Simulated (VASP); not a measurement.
Input of a VASP 6.6.1 run:

File INCAR:

```
SYSTEM = AlNi
  PREC = Accurate
  ENCUT = 600
  EDIFF = 1E-6
  ISMEAR = 0
  SIGMA = 0.02
  LREAL = .FALSE.
  LASPH = .TRUE.
  NELM = 200
  ALGO = Normal
  ISIF = 2
  LWAVE = .FALSE.
  LCHARG = .TRUE.
  ISPIN = 2
  MAGMOM = 1 0
  LORBIT = 11
  LMAXMIX = 4
  GGA = PE
  LELF = .TRUE.
  LVHAR = .TRUE.
  NBANDS = 18
  GGA_COMPAT = .FALSE.
```

KPOINTS

```
regular mesh
0
G
  11 11 7
  0 0 0
```

File POSCAR:

```
AlNi
1.0
    2.3006810000     -1.3946800000      0.0000000000
    2.3006810000      1.3946800000      0.0000000000
   -1.3564510000      0.0000000000      3.8808380000
Ni Al
1 1
Direct
    0.5000000000      0.5000000000      0.5000000000
    0.0000000000      0.0000000000      0.0000000000
```

Potentials or basis: VASP PAW PBE potentials, release 64 (Ni, Al).

Run with:

```bash
$ cat potpaw_PBE.64/Ni/POTCAR potpaw_PBE.64/Al/POTCAR > POTCAR
$ mpirun -np 1 vasp_std > vasp.out
```

Estimate the net moment.

0.00 μB per cell.

What does it give for the pressure?

2.0 GPa.

Stress tensor (GPa, compression positive):
```
 2.97  0.00 -0.70
 0.00  0.81  0.00
-0.70  0.00  2.12
```

Caveat: the moments typed at the start vanished in this run.

Run time: the PBE single point behind this (2 atoms in its input) took 3 min (wall time) on one MPI rank of virtual AMD Turin. The host was shared, so the time is rough.
